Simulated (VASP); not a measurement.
# TeAs2 (P1) in VASP: single point with PBEsol

Aim: the single point of TeAs2 with PBEsol.

All numbers are computed with VASP 6.6.1; they aren't measurements. Logs are shortened: lines on timing, memory, paths and dates and some standing lists are left out, and cuts for length are marked.

**1. The cell of the first run**

The typed cell holds 6 atoms: a = 5.826 Å, b = 5.826 Å, c = 5.826 Å, α = 104.76°, β = 104.76°, γ = 119.38°.

**2. Single point, PBEsol**

File INCAR:

```
ALGO = Normal
EDIFF = 1E-6
ENCUT = 520
GGA = PS
ISIF = 2
ISMEAR = 0
LASPH = True
LCHARG = False
LREAL = False
LWAVE = False
NBANDS = 25
NELM = 80
PREC = Accurate
SIGMA = 0.1
```

File KPOINTS:

```
k-points
0
Gamma
  4 4 4
```

File POSCAR:

```
TeAs2
1.0
   -3.5564540000      3.5564540000      2.9405160000
    3.5564540000     -3.5564540000      2.9405160000
    3.5564540000      3.5564540000     -2.9405160000
Te As
2 4
Direct
    0.0000000000      3.5565000000      1.4703000000
    0.0000000000      0.0000000000      0.0000000000
    1.7782000000      0.0000000000      2.2054000000
    1.7782000000      3.5565000000     -0.7351000000
    3.5565000000      1.7782000000      0.7351000000
    0.0000000000      1.7782000000      3.6756000000
```

Potentials or basis: VASP PAW PBE potentials, release 64 (Te, As).

On the command line:

```sh
cat potpaw_PBE.64/Te/POTCAR potpaw_PBE.64/As/POTCAR > POTCAR
mpirun -np 1 vasp_std > vasp.out
```

OUTCAR:

```text
EDIFF = 1E-6
   ENCUT = 520
   GGA = PS
   ISIF = 2
   ISMEAR = 0
   LASPH = True
   LREAL = False
   NELM = 80
   PREC = Accurate

 ion  position               nearest neighbor table
   1  0.000  0.556  0.470-   6 1.52   4 1.52   3 2.62   5 2.62   2 3.48   2 3.67
   2  0.000  0.000  0.000-   3 1.97   6 2.00   5 2.10   4 3.24   1 3.48   1 3.67
   3  0.778  0.000  0.205-   2 1.97   5 2.37   1 2.62   4 2.69
   4  0.778  0.556  0.265-   1 1.52   6 2.07   3 2.69   2 3.24
   5  0.556  0.778  0.735-   2 2.10   3 2.37   1 2.62   6 2.69
   6  0.000  0.778  0.676-   1 1.52   2 2.00   4 2.07   5 2.69

 -----------------------------------------------------------------------------
|                                                                             |
|           W    W    AA    RRRRR   N    N  II  N    N   GGGG   !!!           |
|           W    W   A  A   R    R  NN   N  II  NN   N  G    G  !!!           |
|           W    W  A    A  R    R  N N  N  II  N N  N  G       !!!           |
|           W WW W  AAAAAA  RRRRR   N  N N  II  N  N N  G  GGG   !            |
|           WW  WW  A    A  R   R   N   NN  II  N   NN  G    G                |
|           W    W  A    A  R    R  N    N  II  N    N   GGGG   !!!           |
|                                                                             |
|     The distance between some ions is very small. Please check the          |
|     nearest-neighbor list in the OUTCAR file.                               |
|     I HOPE YOU KNOW WHAT YOU ARE DOING!                                     |
|                                                                             |
 -----------------------------------------------------------------------------

  LATTYP: Found a body centered tetragonal cell.
 ALAT       =     7.1129080000
 C/A-ratio  =     0.8268112001

  Lattice vectors:

 A1 = (  -3.5564540000,   3.5564540000,   2.9405160000)
 A2 = (   3.5564540000,  -3.5564540000,   2.9405160000)
 A3 = (   3.5564540000,   3.5564540000,  -2.9405160000)

Analysis of symmetry for initial positions (statically):
=====================================================================
 Subroutine PRICEL returns:
 Original cell was already a primitive cell.

 Routine SETGRP: Setting up the symmetry group for a
 body centered tetragonal supercell.

 Subroutine GETGRP returns: Found  1 space group operations
 (whereof  1 operations were pure point group operations)
 out of a pool of 16 trial point group operations.

The static configuration has the point symmetry C_1 .

Analysis of symmetry for dynamics (positions and initial velocities):
=====================================================================
 Subroutine PRICEL returns:
 Original cell was already a primitive cell.

 Routine SETGRP: Setting up the symmetry group for a
 body centered tetragonal supercell.

 Subroutine GETGRP returns: Found  1 space group operations
 (whereof  1 operations were pure point group operations)
 out of a pool of 16 trial point group operations.

The dynamic configuration has the point symmetry C_1 .

 Subroutine INISYM returns: Found  1 space group operations
 (whereof  1 operations are pure point group operations),
 and found     1 'primitive' translations

----------------------------------------------------------------------------------------

                                     Primitive cell

  volume of cell :     148.7709

  direct lattice vectors                    reciprocal lattice vectors
    -3.556454000  3.556454000  2.940516000     0.000000000  0.140589475  0.170038184
     3.556454000 -3.556454000  2.940516000     0.140589475  0.000000000  0.170038184
     3.556454000  3.556454000 -2.940516000     0.140589475  0.140589475  0.000000000

  length of vectors
     5.826093413  5.826093413  5.826093413     0.220631785  0.220631785  0.198823542

  position of ions in fractional coordinates (direct lattice)
     0.000000000  0.556500000  0.470300000
     0.000000000  0.000000000  0.000000000
     0.778200000  0.000000000  0.205400000
     0.778200000  0.556500000  0.264900000
     0.556500000  0.778200000  0.735100000
     0.000000000  0.778200000  0.675600000

  ion indices of the primitive-cell ions
   primitive index   ion index
                 1           1
                 2           2
                 3           3
                 4           4
                 5           5
                 6           6

----------------------------------------------------------------------------------------

 KPOINTS: k-points

Automatic generation of k-mesh.
 Grid dimensions read from file:
 generate k-points for:    4    4    4

 Generating k-lattice:

  Cartesian coordinates                     Fractional coordinates (reciprocal lattice)
     0.000000000  0.035147369  0.042509546     0.250000000  0.000000000 -0.000000000
     0.035147369  0.000000000  0.042509546     0.000000000  0.250000000 -0.000000000
     0.035147369  0.035147369  0.000000000     0.000000000  0.000000000  0.250000000

  Length of vectors
     0.055157946  0.055157946  0.049705885

  Shift w.r.t. Gamma in fractional coordinates (k-lattice)
     0.000000000  0.000000000  0.000000000

 Subroutine IBZKPT returns following result:
 ===========================================

 Found     36 irreducible k-points:

 Following reciprocal coordinates:
            Coordinates               Weight
  0.000000  0.000000  0.000000      1.000000
  0.250000  0.000000  0.000000      2.000000
  0.250000  0.000000 -0.250000      2.000000
  0.000000  0.250000 -0.250000      2.000000
  0.000000  0.250000  0.000000      2.000000
  0.500000  0.000000  0.000000      1.000000
[... 16 lines left out ...]
  0.000000  0.000000  0.250000      2.000000
  0.500000  0.500000 -0.000000      1.000000
 [... further k-points ...]
   k-points           NKPTS =     36   k-points in BZ     NKDIM =     36   number of bands    NBANDS=     25
   number of dos      NEDOS =    301   number of ions     NIONS =      6
   total plane-waves  NPLWV = 110592
   dimension x,y,z NGX =    48 NGY =   48 NGZ =   48
   dimension x,y,z NGXF=    96 NGYF=   96 NGZF=   96
   ions per type =               2   4
   NGX,Y,Z   is equivalent  to a cutoff of  13.70, 13.70, 13.70 a.u.
   NGXF,Y,Z  is equivalent  to a cutoff of  27.39, 27.39, 27.39 a.u.
 SYSTEM =  unknown system
   PREC   = accura    normal or accurate (medium, high low for compatibility)
   ISTART =      0    job   : 0-new  1-cont  2-samecut
   ICHARG =      2    charge: 1-file 2-atom 10-const
   ISPIN  =      1    spin polarized calculation?
   LNONCOLLINEAR =      F non collinear calculations
   LSORBIT =      F    spin-orbit coupling
   LASPH  =      T    aspherical Exc in radial PAW
   ENCUT  =  520.0 eV  38.22 Ry    6.18 a.u.  10.83 10.83 10.83*2*pi/ulx,y,z
   NELM   =     80;   NELMIN=  2; NELMDL= -5     # of ELM steps
   EDIFF  = 0.1E-05   stopping-criterion for ELM
   LREAL  =      F    real-space projection
   EDIFFG = 0.1E-04   stopping-criterion for IOM
   NSW    =      0    number of steps for IOM
   IBRION =     -1    ionic relax: 0-MD 1-quasi-New 2-CG
   NFREE  =      0    steps in history (QN), initial steepest desc. (CG)
   ISIF   =      2    stress and relaxation
   ISYM   =      2    0-nonsym 1-usesym 2-fastsym
   POTIM  = 0.5000    time-step for ionic-motion
   TEBEG  =    0.0;   TEEND  =   0.0 temperature during run
   PSTRESS=    0.0 pullay stress
   NELECT =      32.0000    total number of electrons
   NUPDOWN=      -1.0000    fix difference up-down
   EMIN   =  10.00;   EMAX   =-10.00  energy-range for DOS
   EFERMI =   0.00;   METHOD = LEGACY
   ISMEAR =     0;   SIGMA  =   0.10  broadening in eV -4-tet -1-fermi 0-gaus
   EFERMI_NEDOS =   21; number of points for ismear=-14 and -15
   IALGO  =     38    algorithm
   IMIX   =      4    mixing-type and parameters
     AMIX     =   0.40;   BMIX     =  1.00
     AMIX_MAG =   1.60;   BMIX_MAG =  1.00
  volume/ion in A,a.u.               =      24.80       167.33
  Fermi-wavevector in a.u.,A,eV,Ry     =   0.980887  1.853607 13.090692  0.962139
  Thomas-Fermi vector in A             =   2.111851
   LORBIT       =      0    0 simple, 1 ext, 2 COOP (PROOUT), +10 PAW based schemes
   GGA     = PS    functional components
   LHFCALC =     F    Hartree Fock is set to
   AEXX    =    0.0000 exact exchange contribution
   IVDW    =     0    specifies the selected vdW correction
   LEPSILON=     F    determine dielectric tensor
   LRPA    =     F    only Hartree local field effects (RPA)
 non-spin polarized calculation
 Gauss-broadening in eV      SIGMA  =   0.10
  energy-cutoff  :      520.00
  volume of cell :      148.77
 maximum number of plane-waves:      4035
 NGX is ok and might be reduce to    48
   NGX = 21   NGY = 21   NGZ = 21

 number of electron      32.0000000 magnetization

 Free energy of the ion-electron system (eV)
  ---------------------------------------------------
  ext. energy  EPLUGINS =         0.00000000
  ---------------------------------------------------
  free energy    TOTEN  =        45.56487650 eV

  energy without entropy =       45.57608400  energy(sigma->0) =       45.57048025

 E-fermi :   6.2544     XC(G=0):  -9.0944

 val. band max:        6.2279416567   @ k =   0.0000   0.5000  -0.2500
 cond. band min:       6.2603222588   @ k =   0.2500   0.2500  -0.0000
 fundamental gap:      0.0323806022
 Fermi energy:         6.2543565556

 k-point     1 :       0.0000    0.0000    0.0000
  band No.  band energies     occupation
      1     -16.0470      2.00000
      2     -11.8294      2.00000
      3      -8.2667      2.00000
      4      -5.6176      2.00000
      5      -4.4733      2.00000
      6      -3.6813      2.00000
[... 17 lines left out ...]
     24      11.1033      0.00000
     25      12.5079      0.00000

 k-point     2 :       0.2500    0.0000    0.0000
  band No.  band energies     occupation
      1     -16.0284      2.00000
      2     -11.8483      2.00000
      3      -8.3534      2.00000
      4      -5.9533      2.00000
      5      -4.2424      2.00000
      6      -3.6563      2.00000
[... 17 lines left out ...]
     24      11.4890      0.00000
     25      11.8376      0.00000

 k-point     3 :       0.2500    0.0000   -0.2500
  band No.  band energies     occupation
      1     -16.0158      2.00000
      2     -11.9750      2.00000
      3      -7.9263      2.00000
      4      -6.0265      2.00000
      5      -4.4402      2.00000
      6      -3.9348      2.00000
[... 17 lines left out ...]
     24      11.3006      0.00000
     25      11.8108      0.00000

 k-point     4 :       0.0000    0.2500   -0.2500
  band No.  band energies     occupation
      1     -16.0242      2.00000
      2     -11.8953      2.00000
      3      -8.2286      2.00000
      4      -5.7357      2.00000
      5      -4.8039      2.00000
      6      -3.4624      2.00000
[... 17 lines left out ...]
     24      11.6588      0.00000
     25      12.0458      0.00000

 k-point     5 :       0.0000    0.2500    0.0000
  band No.  band energies     occupation
      1     -16.0237      2.00000
      2     -11.9316      2.00000
      3      -8.0105      2.00000
      4      -5.6793      2.00000
      5      -5.0489      2.00000
      6      -3.7092      2.00000
[... 17 lines left out ...]
     24      11.4592      0.00000
     25      11.9041      0.00000

 k-point     6 :       0.5000    0.0000    0.0000
  band No.  band energies     occupation
      1     -16.0098      2.00000
      2     -11.8622      2.00000
      3      -8.4454      2.00000
      4      -6.2769      2.00000
      5      -4.1141      2.00000
      6      -3.5947      2.00000
[... 17 lines left out ...]
     24      11.5867      0.00000
     25      11.6626      0.00000
[... 393 lines left out ...]
 k-point    21 :       0.2500    0.0000    0.2500
  band No.  band energies     occupation
      1     -15.9996      2.00000
      2     -11.9997      2.00000
      3      -7.9938      2.00000
      4      -6.1032      2.00000
      5      -4.5054      2.00000
      6      -4.1384      2.00000
[... 17 lines left out ...]
     24      11.2685      0.00000
     25      11.6223      0.00000

 k-point    22 :      -0.2500    0.2500    0.0000
  band No.  band energies     occupation
      1     -16.0208      2.00000
      2     -11.9496      2.00000
      3      -8.0499      2.00000
      4      -5.7835      2.00000
      5      -4.7937      2.00000
      6      -3.8577      2.00000
[... 17 lines left out ...]
     24      11.7334      0.00000
     25      12.2424      0.00000

 k-point    23 :       0.0000    0.0000    0.2500
  band No.  band energies     occupation
      1     -16.0184      2.00000
      2     -11.9832      2.00000
      3      -7.8771      2.00000
      4      -5.6337      2.00000
      5      -5.0241      2.00000
      6      -3.9996      2.00000
[... 17 lines left out ...]
     24      11.4669      0.00000
     25      11.9038      0.00000

 k-point    24 :       0.5000    0.5000   -0.0000
  band No.  band energies     occupation
      1     -15.9938      2.00000
      2     -12.0638      2.00000
      3      -7.8090      2.00000
      4      -5.9817      2.00000
      5      -4.9571      2.00000
      6      -4.1032      2.00000
[... 17 lines left out ...]
     24      11.5368      0.00000
     25      11.9360      0.00000

 [... further k-points ...]
[... 5 lines left out ...]
  --------------------------------------------------------------------------------------
  -------------------------------------------------------------------------------------
  Total      236.3426318    196.4730314     32.7420885      1.8470952     19.6100063    -17.5339648
  in kB     2545.2750471   2115.9022411    352.6135772     19.8921592    211.1885585   -188.8307785
  external PRESSURE =    1671.2636218 kB  Pullay stress =       0.0000000 kB

 VOLUME and BASIS-vectors are now :
 -----------------------------------------------------------------------------
  energy-cutoff  :      520.00
  volume of cell :      148.77
      direct lattice vectors                 reciprocal lattice vectors
    -3.556454000  3.556454000  2.940516000     0.000000000  0.140589475  0.170038184
     3.556454000 -3.556454000  2.940516000     0.140589475  0.000000000  0.170038184
     3.556454000  3.556454000 -2.940516000     0.140589475  0.140589475  0.000000000

 POSITION                                       TOTAL-FORCE (eV/Angst)
 -----------------------------------------------------------------------------------
      3.65177     -0.30657      0.25347      -106.771453    107.557085     -0.395986
      0.00000      0.00000      0.00000         3.662102     14.051888     18.151046
     -2.03714      3.49813      1.68433        15.353227      0.620827    -13.898628
      0.15364      1.73057      3.14576        -2.772915   -111.428295     -4.265669
      3.40282      1.82588      1.76313        -1.707634    -10.037035     -6.293811
      5.17037     -0.36489      0.30170        92.236673     -0.764471      6.703048
 -----------------------------------------------------------------------------------
    total drift:                                0.000055     -0.000084      0.000179

  FREE ENERGIE OF THE ION-ELECTRON SYSTEM (eV)
  ---------------------------------------------------
  free  energy   TOTEN  =        45.5648765035 eV

  energy  without entropy=       45.5760840033  energy(sigma->0) =       45.57048025
```

Run time: 3.1 min. Hardware: 1 thread of Intel Xeon Platinum 8124M at 3.00GHz (Skylake/Cascade Lake), shared host; peak memory 0.37 GiB.

Results:

```
Free energy            : 45.5649 eV
Pressure               : 167.1 GPa
Largest force          : 151.555 eV/Å
Band gap on the k mesh : zero (band 16 reaches 6.28 eV, above the bottom of band 17 at 6.12 eV)
```

Forces on the atoms (eV/Å):
```
Te  -106.771  107.557   -0.396
Te     3.662   14.052   18.151
As    15.353    0.621  -13.899
As    -2.773 -111.428   -4.266
As    -1.708  -10.037   -6.294
As    92.237   -0.764    6.703
```

Stress tensor (GPa, compression positive):
```
254.53   1.99 -18.88
  1.99 211.59  21.12
-18.88  21.12  35.26
```

Caveat: the PAW data sets were made with another functional, which shifts forces and pressure a little; spin-orbit coupling is left out, which moves the levels of the heavy elements.
